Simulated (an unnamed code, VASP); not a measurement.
One calculation of GaAs, two programs

```
Ga As
1.0
     0.05654    2.85512    2.85512
     2.85512    0.05654    2.85512
     2.85512    2.85512    0.05654
Ga As
1 1
Direct
  0.00000 0.00000 0.00000
  0.75000 0.75000 0.75000
```

Change from the starting cell: equal xy, yz and zx shear strains of +2 %, PAW files.

Alike in both runs: task electric field gradients; functional PBE; k mesh 11 × 11 × 11; occupations fermi-dirac, width 0.05 eV; no spin polarisation.

|  | VASP | unnamed code |
| --- | --- | --- |
| version | VASP 6.6.1 | unnamed code |
| potentials or method | VASP PAW PBE potentials, release 64 (Ga_d, As) | PAW with the unnamed code's default frozen-core files, scalar-relativistic |
| plane-wave cutoff (eV) | 400 | 420 |
| valence electrons in the cell | 18 | 28 |

VASP gave:

| Property | Result |
| --- | --- |
| rms of the force components (eV/Å) | 0.142 |
| size of Vzz on the site where it differs most (V/Å²) | 17.0 |

Which values does the unnamed code return?

rms of the force components (eV/Å): 0.140; size of Vzz on the site where it differs most (V/Å²): 16.6.

Atom by atom the forces differ by 0.002 eV/Å (rms over components). The functional is the same, so the differences come from potentials, cutoffs and numerics. VASP's potentials hold 18 valence electrons a cell and the unnamed code's 28, so a difference there can come from the potentials and not from the codes.

Time and hardware:

- unnamed code: 5.6 s of wall time on 1 thread of an Intel Xeon 6975P-C (Granite Rapids), started by `dft run input.yaml --threads 1 --pin off --max-ram 3072MiB --backend cpu --events-out ev --progress --plain --runs-dir out`.

Each time is that of a single run on a host shared with other jobs, which can slow it. A run may also have computed things that aren't shown. The unnamed code was a development build.
